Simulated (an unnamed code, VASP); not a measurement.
**One calculation of MnPt2, two programs**

```xyz
3
Lattice="3.1634 0.0000 0.0000 0.0000 3.1634 0.0000 0.0000 0.0000 4.3429" Properties=species:S:1:pos:R:3 pbc="T T T"
Mn    1.5817    1.5817    1.4981
Pt    0.0000    0.0000    4.2415
Pt    1.5817    1.5817    3.8293
```

Alike in both runs: task relaxation of cell and atoms; functional PBE; k mesh 6 × 6 × 4; occupations gaussian, width 0.1 eV; collinear spin.

|  | VASP | unnamed code |
| --- | --- | --- |
| version | VASP 6.6.1 | unnamed code |
| potentials or method | VASP PAW PBE potentials, release 64 (Mn_pv, Pt) | scalar-relativistic, plane waves, PAW |
| plane-wave cutoff (eV) | 600 | 420 |
| valence electrons in the cell | 33 | 51 |

VASP gave:

```
gap on the k mesh at the Fermi level, each at its own relaxed structure (eV)  : none
net moment per atom (μB)                                                      : 1.45
size of the moment on the site where the two differ most (μB)                 : 3.78
relaxed volume (Å³/atom)                                                      : 16.38
relaxed length of the cell vector where the two differ most in proportion (Å) : 6.275
```

Q: What did the unnamed code give for the same quantities?

A: gap on the k mesh at the Fermi level, each at its own relaxed structure (eV): none; net moment per atom (μB): 1.45; size of the moment on the site where the two differ most (μB): 3.66; relaxed volume (Å³/atom): 16.40; relaxed length of the cell vector where the two differ most in proportion (Å): 6.285.

Site moments also hang on the region over which each program counts them. A gap of «none» marks a metal or a gap that the smearing closes. VASP's potentials hold 33 valence electrons a cell and the unnamed code's 51, so a difference there can come from the potentials and not from the codes. The unnamed code's warnings: cell relax basis refresh.

The k mesh is coarse, so the values compare programs but aren't converged. Neither program's run includes spin-orbit coupling.

Time and hardware:

|  | VASP | unnamed code |
| --- | --- | --- |
| wall time | not given | 150 s |
| run on | 1 core | 1 thread |
| processor | AMD EPYC 9R45 (Zen 5) | Intel Xeon Platinum 8488C (Sapphire Rapids) |
| launch command | `mpirun -np 1 vasp_std > vasp.out` | `dft run input.yaml --threads 1 --pin off --max-ram 2560MiB --backend cpu --events-out ev --progress --plain --runs-dir out` |

Each run was timed once on a host shared with other jobs, which can slow it. The unnamed code's time covers its whole relaxation, of 20 steps. The unnamed code was a development build.
